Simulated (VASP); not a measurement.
A run of VASP 6.6.1 is set up as follows.

The input POSCAR:

```
BiP
1.0
    3.8522708562      0.0000000000      0.0000000000
   -1.9261354281      3.3361644237      0.0000000000
    0.0000000000      0.0000000000     26.5856606470
P Bi
1 1
Direct
    0.3333333333      0.6666666667      0.3184278846
    0.6666666667      0.3333333333      0.3734048506
```

Contents of INCAR.step1:

```
SYSTEM = BiP
ALGO = Normal ; DIPOL = 0.5 0.5 0.346
EDIFF = 1E-5 ; ENCUT = 400
GGA = PE ; GGA_COMPAT = .FALSE.
IDIPOL = 3 ; ISIF = 2
ISMEAR = 0 ; LASPH = .TRUE.
LDIPOL = .TRUE. ; LREAL = .FALSE.
LWAVE = .TRUE. ; NBANDS = 17
NELM = 120 ; NELMDL = -8
PREC = Accurate ; SIGMA = 0.01
```

Contents of INCAR.step2:

```
SYSTEM = BiP
ALGO = Normal ; DIPOL = 0.5 0.5 0.346
EDIFF = 1E-6 ; ENCUT = 400
GGA = PE ; GGA_COMPAT = .FALSE.
HFSCREEN = 0.2079 ; IDIPOL = 3
ISIF = 2 ; ISMEAR = 0
ISTART = 1 ; LASPH = .TRUE.
LCHARG = .TRUE. ; LDIPOL = .TRUE.
LELF = .TRUE. ; LHFCALC = .TRUE.
LREAL = .FALSE. ; LVACPOTAV = .TRUE.
LVHAR = .TRUE. ; LWAVE = .FALSE.
NBANDS = 17 ; NELM = 120
PREC = Accurate ; PRECFOCK = Normal
SIGMA = 0.01
```

The input KPOINTS:

```
k-points
0
G
  6 6 1
  0 0 0
```

Potentials or basis: VASP PAW PBE potentials, release 64 (P, Bi_d).

Launch:

```sh
$ cat potpaw_PBE.64/P/POTCAR potpaw_PBE.64/Bi_d/POTCAR > POTCAR
$ cp INCAR.step1 INCAR
$ mpirun -np 1 vasp_std > vasp.out
$ cp INCAR.step2 INCAR
$ mpirun -np 1 vasp_std > vasp.out
```

(1) Predict the largest force.

(2) Estimate the band gap on the k mesh.

Results:

(1) 0.172 eV/Å.

(2) 2.13 eV (least direct gap 2.14 eV).

Caveat: the PAW data sets were made with another functional, which shifts forces and pressure a little; spin-orbit coupling is left out, which moves the levels of the heavy elements.

Timing: the HSE06 single point behind this (2 atoms in its input) took 42 min on one MPI rank of Intel Xeon Platinum 8259CL (Skylake/Cascade Lake). The host was shared, so the time is rough.
